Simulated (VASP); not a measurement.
# SiO2 (P6_422) in VASP: a series of runs

Aim: see how the results for SiO2 move with the level of theory and the settings. Levels: revPBE, PBE. Tasks: single point.

All numbers are computed with VASP 6.6.1; they aren't measurements. Logs are shortened: lines on timing, memory, paths and dates and some standing lists are left out, and cuts for length are marked.

## Step 1: The cell of the first run

The structure is hexagonal, space group P6_422 (No. 181). The conventional cell has a = 5.105 Å, b = 5.105 Å, c = 5.585 Å, α = 90.00°, β = 90.00°, γ = 120.00°. Within 2.2 Å of Si (site symmetry 222) lie 4 O at 1.62 Å. O (site symmetry 2) has 2 Si at 1.62 Å within 2.2 Å.

## Step 2: Single point, revPBE

The input, INCAR:

```
ALGO = Normal
EDIFF = 1E-6
ENCUT = 600
GGA = RE
GGA_COMPAT = False
ISIF = 2
ISMEAR = 0
LASPH = True
LCHARG = False
LREAL = False
LWAVE = False
NBANDS = 34
NELM = 120
PREC = Accurate
SIGMA = 0.02
```

The input, KPOINTS:

```
k-points
0
Gamma
  6 6 4
```

The input, POSCAR:

```
SiO2
1.0
    5.1053779193      0.0000000000      0.0000000000
   -2.5526889596      4.4213869740      0.0000000000
    0.0000000000      0.0000000000      5.5850468173
Si O
3 6
Direct
    0.0000000000      0.5000000000      0.3333333333
    0.5000000000      0.5000000000      0.6666666667
    0.5000000000      0.0000000000      0.0000000000
    0.5839605948      0.7919802974      0.8333333333
    0.7919802974      0.5839605948      0.5000000000
    0.7919802974      0.2080197026      0.1666666667
    0.4160394052      0.2080197026      0.8333333333
    0.2080197026      0.4160394052      0.5000000000
    0.2080197026      0.7919802974      0.1666666667
```

Potentials or basis: VASP PAW PBE potentials, release 64 (Si, O).

Command:

```sh
cat potpaw_PBE.64/Si/POTCAR potpaw_PBE.64/O/POTCAR > POTCAR
mpirun -np 1 vasp_std > vasp.out
```

OUTCAR:

```text
EDIFF = 1E-6
   ENCUT = 600
   GGA = RE
   ISIF = 2
   ISMEAR = 0
   LASPH = True
   LREAL = False
   NELM = 120
   PREC = Accurate

 ion  position               nearest neighbor table
   1  0.000  0.500  0.333-   6 1.62   9 1.62   8 1.62   5 1.62
   2  0.500  0.500  0.667-   4 1.62   7 1.62   5 1.62   8 1.62
   3  0.500  0.000  0.000-   4 1.62   7 1.62   6 1.62   9 1.62
   4  0.584  0.792  0.833-   2 1.62   3 1.62
   5  0.792  0.584  0.500-   1 1.62   2 1.62
   6  0.792  0.208  0.167-   1 1.62   3 1.62
   7  0.416  0.208  0.833-   2 1.62   3 1.62
   8  0.208  0.416  0.500-   1 1.62   2 1.62
   9  0.208  0.792  0.167-   1 1.62   3 1.62

  LATTYP: Found a hexagonal cell.
 ALAT       =     5.1053779193
 C/A-ratio  =     1.0939536515

  Lattice vectors:

 A1 = (   5.1053779193,   0.0000000000,   0.0000000000)
 A2 = (  -2.5526889596,   4.4213869740,   0.0000000000)
 A3 = (   0.0000000000,   0.0000000000,   5.5850468173)

Analysis of symmetry for initial positions (statically):
=====================================================================
 Subroutine PRICEL returns:
 Original cell was already a primitive cell.

 Routine SETGRP: Setting up the symmetry group for a
 hexagonal supercell.

 Subroutine GETGRP returns: Found 12 space group operations
 (whereof  4 operations were pure point group operations)
 out of a pool of 24 trial point group operations.

The static configuration has the point symmetry D_2 .
 The point group associated with its full space group is D_6 .

Analysis of symmetry for dynamics (positions and initial velocities):
=====================================================================
 Subroutine PRICEL returns:
 Original cell was already a primitive cell.

 Routine SETGRP: Setting up the symmetry group for a
 hexagonal supercell.

 Subroutine GETGRP returns: Found 12 space group operations
 (whereof  4 operations were pure point group operations)
 out of a pool of 24 trial point group operations.

The dynamic configuration has the point symmetry D_2 .
 The point group associated with its full space group is D_6 .

 Subroutine INISYM returns: Found 12 space group operations
 (whereof  4 operations are pure point group operations),
 and found     1 'primitive' translations

----------------------------------------------------------------------------------------

                                     Primitive cell

  volume of cell :     126.0704

  direct lattice vectors                    reciprocal lattice vectors
     5.105377919  0.000000000  0.000000000     0.195871886  0.113086686  0.000000000
    -2.552688960  4.421386974  0.000000000     0.000000000  0.226173372  0.000000000
     0.000000000  0.000000000  5.585046817     0.000000000  0.000000000  0.179049529

  length of vectors
     5.105377919  5.105377919  5.585046817     0.226173372  0.226173372  0.179049529

  position of ions in fractional coordinates (direct lattice)
     1.000000000  0.500000000  0.333333333
     0.500000000  0.500000000  0.666666667
     0.500000000  0.000000000  0.000000000
     0.583960595  0.791980297  0.833333333
     0.791980297  0.583960595  0.500000000
     0.791980297  0.208019703  0.166666667
     0.416039405  0.208019703  0.833333333
     0.208019703  0.416039405  0.500000000
     0.208019703  0.791980297  0.166666667

  ion indices of the primitive-cell ions
   primitive index   ion index
                 1           1
                 2           2
                 3           3
                 4           4
                 5           5
                 6           6
                 7           7
                 8           8
                 9           9

----------------------------------------------------------------------------------------

 KPOINTS: k-points

Automatic generation of k-mesh.
 Grid dimensions read from file:
 generate k-points for:    6    6    4

 Generating k-lattice:

  Cartesian coordinates                     Fractional coordinates (reciprocal lattice)
     0.032645314  0.018847781  0.000000000     0.166666667  0.000000000  0.000000000
     0.000000000  0.037695562  0.000000000     0.000000000  0.166666667  0.000000000
     0.000000000  0.000000000  0.044762382     0.000000000  0.000000000  0.250000000

  Length of vectors
     0.037695562  0.037695562  0.044762382

  Shift w.r.t. Gamma in fractional coordinates (k-lattice)
     0.000000000  0.000000000  0.000000000

 Subroutine IBZKPT returns following result:
 ===========================================

 Found     21 irreducible k-points:

 Following reciprocal coordinates:
            Coordinates               Weight
  0.000000  0.000000  0.000000      1.000000
  0.166667  0.000000  0.000000      6.000000
  0.333333  0.000000  0.000000      6.000000
  0.500000 -0.000000  0.000000      3.000000
  0.166667  0.166667  0.000000      6.000000
  0.333333  0.166667  0.000000     12.000000
[... 13 lines left out ...]
  0.333333  0.166667  0.500000     12.000000
  0.333333  0.333333  0.500000      2.000000
   k-points           NKPTS =     21   k-points in BZ     NKDIM =     21   number of bands    NBANDS=     34
   number of dos      NEDOS =    301   number of ions     NIONS =      9
   total plane-waves  NPLWV =  84672
   dimension x,y,z NGX =    42 NGY =   42 NGZ =   48
   dimension x,y,z NGXF=    84 NGYF=   84 NGZF=   96
   ions per type =               3   6
   NGX,Y,Z   is equivalent  to a cutoff of  13.68, 13.68, 14.29 a.u.
   NGXF,Y,Z  is equivalent  to a cutoff of  27.35, 27.35, 28.58 a.u.
 SYSTEM =  unknown system
   PREC   = accura    normal or accurate (medium, high low for compatibility)
   ISTART =      0    job   : 0-new  1-cont  2-samecut
   ICHARG =      2    charge: 1-file 2-atom 10-const
   ISPIN  =      1    spin polarized calculation?
   LNONCOLLINEAR =      F non collinear calculations
   LSORBIT =      F    spin-orbit coupling
   LASPH  =      T    aspherical Exc in radial PAW
   ENCUT  =  600.0 eV  44.10 Ry    6.64 a.u.  10.20 10.20 11.15*2*pi/ulx,y,z
   NELM   =    120;   NELMIN=  2; NELMDL= -5     # of ELM steps
   EDIFF  = 0.1E-05   stopping-criterion for ELM
   LREAL  =      F    real-space projection
   EDIFFG = 0.1E-04   stopping-criterion for IOM
   NSW    =      0    number of steps for IOM
   IBRION =     -1    ionic relax: 0-MD 1-quasi-New 2-CG
   NFREE  =      0    steps in history (QN), initial steepest desc. (CG)
   ISIF   =      2    stress and relaxation
   ISYM   =      2    0-nonsym 1-usesym 2-fastsym
   POTIM  = 0.5000    time-step for ionic-motion
   TEBEG  =    0.0;   TEEND  =   0.0 temperature during run
   PSTRESS=    0.0 pullay stress
   NELECT =      48.0000    total number of electrons
   NUPDOWN=      -1.0000    fix difference up-down
   EMIN   =  10.00;   EMAX   =-10.00  energy-range for DOS
   EFERMI =   0.00;   METHOD = LEGACY
   ISMEAR =     0;   SIGMA  =   0.02  broadening in eV -4-tet -1-fermi 0-gaus
   EFERMI_NEDOS =   21; number of points for ismear=-14 and -15
   IALGO  =     38    algorithm
   IMIX   =      4    mixing-type and parameters
     AMIX     =   0.40;   BMIX     =  1.00
     AMIX_MAG =   1.60;   BMIX_MAG =  1.00
  volume/ion in A,a.u.               =      14.01        94.53
  Fermi-wavevector in a.u.,A,eV,Ry     =   1.186545  2.242245 19.155489  1.407889
  Thomas-Fermi vector in A             =   2.322715
   LORBIT       =      0    0 simple, 1 ext, 2 COOP (PROOUT), +10 PAW based schemes
   GGA     = RE    functional components
   LHFCALC =     F    Hartree Fock is set to
   AEXX    =    0.0000 exact exchange contribution
   IVDW    =     0    specifies the selected vdW correction
   LEPSILON=     F    determine dielectric tensor
   LRPA    =     F    only Hartree local field effects (RPA)
 non-spin polarized calculation
 Gauss-broadening in eV      SIGMA  =   0.02
  energy-cutoff  :      600.00
  volume of cell :      126.07
 maximum number of plane-waves:      4234
 NGX is ok and might be reduce to    42
   NGX = 21   NGY = 21   NGZ = 23

 number of electron      48.0000013 magnetization

 Free energy of the ion-electron system (eV)
  ---------------------------------------------------
  ext. energy  EPLUGINS =         0.00000000
  ---------------------------------------------------
  free energy    TOTEN  =       -68.66321962 eV

  energy without entropy =      -68.66321962  energy(sigma->0) =      -68.66321962

 E-fermi :   0.5832     XC(G=0):  -8.3138

 val. band max:        0.4531568467   @ k =   0.5000  -0.0000   0.0000
 cond. band min:       6.2203272019   @ k =   0.0000   0.0000   0.0000
 fundamental gap:      5.7671703552
 Fermi energy:         0.5832078403

 k-point     1 :       0.0000    0.0000    0.0000
  band No.  band energies     occupation
      1     -18.8755      2.00000
      2     -17.4781      2.00000
      3     -17.4781      2.00000
      4     -16.9054      2.00000
      5     -16.8712      2.00000
      6     -16.8712      2.00000
[... 26 lines left out ...]
     33      13.4272      0.00000
     34      13.4273      0.00000

 k-point     2 :       0.1667    0.0000    0.0000
  band No.  band energies     occupation
      1     -18.8044      2.00000
      2     -17.5761      2.00000
      3     -17.4741      2.00000
      4     -16.9040      2.00000
      5     -16.8793      2.00000
      6     -16.8758      2.00000
[... 26 lines left out ...]
     33      13.1441      0.00000
     34      13.5602      0.00000

 k-point     3 :       0.3333    0.0000    0.0000
  band No.  band energies     occupation
      1     -18.6133      2.00000
      2     -17.8236      2.00000
      3     -17.4660      2.00000
      4     -16.9010      2.00000
      5     -16.8915      2.00000
      6     -16.8851      2.00000
[... 26 lines left out ...]
     33      12.5451      0.00000
     34      12.9751      0.00000

 k-point     4 :       0.5000   -0.0000    0.0000
  band No.  band energies     occupation
      1     -18.4483      2.00000
      2     -18.0174      2.00000
      3     -17.4619      2.00000
      4     -16.8991      2.00000
      5     -16.8965      2.00000
      6     -16.8898      2.00000
[... 26 lines left out ...]
     33      12.2659      0.00000
     34      12.4268      0.00000

 k-point     5 :       0.1667    0.1667    0.0000
  band No.  band energies     occupation
      1     -18.6710      2.00000
      2     -17.7468      2.00000
      3     -17.4745      2.00000
      4     -16.9017      2.00000
      5     -16.8894      2.00000
      6     -16.8805      2.00000
[... 510 lines left out ...]
 k-point    19 :       0.1667    0.1667    0.5000
  band No.  band energies     occupation
      1     -18.4302      2.00000
      2     -18.2430      2.00000
      3     -17.2179      2.00000
      4     -16.8989      2.00000
      5     -16.8913      2.00000
      6     -16.8722      2.00000
[... 26 lines left out ...]
     33      12.2358      0.00000
     34      12.5374      0.00000

 k-point    20 :       0.3333    0.1667    0.5000
  band No.  band energies     occupation
      1     -18.4112      2.00000
      2     -18.0108      2.00000
      3     -17.5145      2.00000
      4     -16.9099      2.00000
      5     -16.8986      2.00000
      6     -16.8820      2.00000
[... 26 lines left out ...]
     33      11.7322      0.00000
     34      12.1412      0.00000

 k-point    21 :       0.3333    0.3333    0.5000
  band No.  band energies     occupation
      1     -18.4029      2.00000
      2     -17.7720      2.00000
      3     -17.7720      2.00000
      4     -16.9150      2.00000
      5     -16.8946      2.00000
      6     -16.8946      2.00000
[... 26 lines left out ...]
     33      12.0113      0.00000
     34      12.0956      0.00000

------------------------ aborting loop because EDIFF is reached ----------------------------------------

  FORCE on cell =-STRESS in cart. coord.  units (eV):
  Direction    XX          YY          ZZ          XY          YZ          ZX
  --------------------------------------------------------------------------------------
  -------------------------------------------------------------------------------------
  Total        1.3913105      1.3913105      1.4123813      0.0000000      0.0000000      0.0000000
  in kB       17.6815933     17.6815933     17.9493732      0.0000000      0.0000000      0.0000000
  external PRESSURE =      17.7708533 kB  Pullay stress =       0.0000000 kB

 VOLUME and BASIS-vectors are now :
 -----------------------------------------------------------------------------
  energy-cutoff  :      600.00
  volume of cell :      126.07
      direct lattice vectors                 reciprocal lattice vectors
     5.105377919  0.000000000  0.000000000     0.195871886  0.113086686  0.000000000
    -2.552688960  4.421386974  0.000000000     0.000000000  0.226173372  0.000000000
     0.000000000  0.000000000  5.585046817     0.000000000  0.000000000  0.179049529

 POSITION                                       TOTAL-FORCE (eV/Angst)
 -----------------------------------------------------------------------------------
     -1.27634      2.21069      1.86168        -0.000000      0.000000      0.000000
      1.27634      2.21069      3.72336        -0.000000      0.000000      0.000000
      2.55269      0.00000      0.00000        -0.000000      0.000000      0.000000
      0.95966      3.50165      4.65421         0.034799      0.020091     -0.000000
      2.55269      2.58192      2.79252         0.000000      0.040182     -0.000000
      3.51235      0.91974      0.93084         0.034799     -0.020091      0.000000
      1.59303      0.91974      4.65421        -0.034799     -0.020091      0.000000
      0.00000      1.83947      2.79252        -0.000000     -0.040182     -0.000000
     -0.95966      3.50165      0.93084        -0.034799      0.020091      0.000000
 -----------------------------------------------------------------------------------
    total drift:                               -0.000000      0.000000     -0.000001

  FREE ENERGIE OF THE ION-ELECTRON SYSTEM (eV)
  ---------------------------------------------------
  free  energy   TOTEN  =       -68.6632196236 eV

  energy  without entropy=      -68.6632196236  energy(sigma->0) =      -68.66321962
```

It took 2.7 min on 1 thread of Oxide Virtual Turin-like, shared host; peak memory 0.27 GiB.

What came out:

| Property | Result |
| --- | --- |
| Free energy | -68.6632 eV |
| Pressure | 1.8 GPa |
| Largest force | 0.040 eV/Å |
| Band gap on the k mesh | 5.77 eV (least direct gap 5.95 eV) |

Forces on the atoms (eV/Å):
```
Si   0.000  0.000  0.000
Si   0.000  0.000  0.000
Si   0.000  0.000  0.000
O    0.035  0.020  0.000
O    0.000  0.040  0.000
O    0.035 -0.020  0.000
O   -0.035 -0.020  0.000
O    0.000 -0.040  0.000
O   -0.035  0.020  0.000
```

Caveat: the PAW data sets were made with another functional, which shifts forces and pressure a little. A k mesh can miss the band edges.

## Step 3: Single point, PBE

The input, INCAR:

```
SYSTEM = SiO2
PREC = Accurate
ENCUT = 600
EDIFF = 1E-6
ISMEAR = 0
SIGMA = 0.01
LREAL = .False.
LASPH = .True.
NELM = 120
ALGO = Normal
ISIF = 2
LWAVE = .False.
LCHARG = .False.
GGA = PE
NBANDS = 34
GGA_COMPAT = .False.
```

The input, KPOINTS:

```
regular mesh
0
Gamma
  6 6 4
  0 0 0
```

POSCAR is that of step 2.

Potentials or basis: VASP PAW PBE potentials, release 64 (Si, O).

Command:

```sh
cat potpaw_PBE.64/Si/POTCAR potpaw_PBE.64/O/POTCAR > POTCAR
mpirun -np 1 vasp_std > vasp.out
```

Wall time 2.5 min (1 thread of Oxide Virtual Turin-like, shared host); peak memory 0.27 GiB.

It converged, with:

```yaml
Free_energy: -71.1493 eV
Pressure: -0.2 GPa
Largest_force: 0.015 eV/Å
Band_gap_on_the_k_mesh: 5.55 eV (least direct gap 5.73 eV)
```

Forces on the atoms (eV/Å):
```
Si   0.000  0.000  0.000
Si   0.000  0.000  0.000
Si   0.000  0.000  0.000
O   -0.013 -0.007  0.000
O    0.000 -0.015  0.000
O   -0.013  0.007  0.000
O    0.013  0.007  0.000
O    0.000  0.015  0.000
O    0.013 -0.007  0.000
```

Levels at points of the mesh, in eV from the valence-band top:
```csv
k point,band 21,band 22,band 23,band 24,band 25,band 26,band 27,band 28
"(0.00, 0.00, 0.00)",-0.96,-0.44,-0.44,-0.18,5.55,8.85,8.85,9.10
"(0.50, 0.00, 0.00)",-1.11,-0.96,-0.34,0.00,7.59,8.41,9.51,9.55
"(0.00, 0.00, 0.50)",-1.11,-0.28,0.00,0.00,7.38,7.38,8.41,9.66
"(0.50, 0.00, 0.50)",-0.88,-0.70,-0.67,-0.33,8.26,8.86,9.20,9.37
```

A k mesh can miss the band edges.

(Part 1 of 2 ends here.)
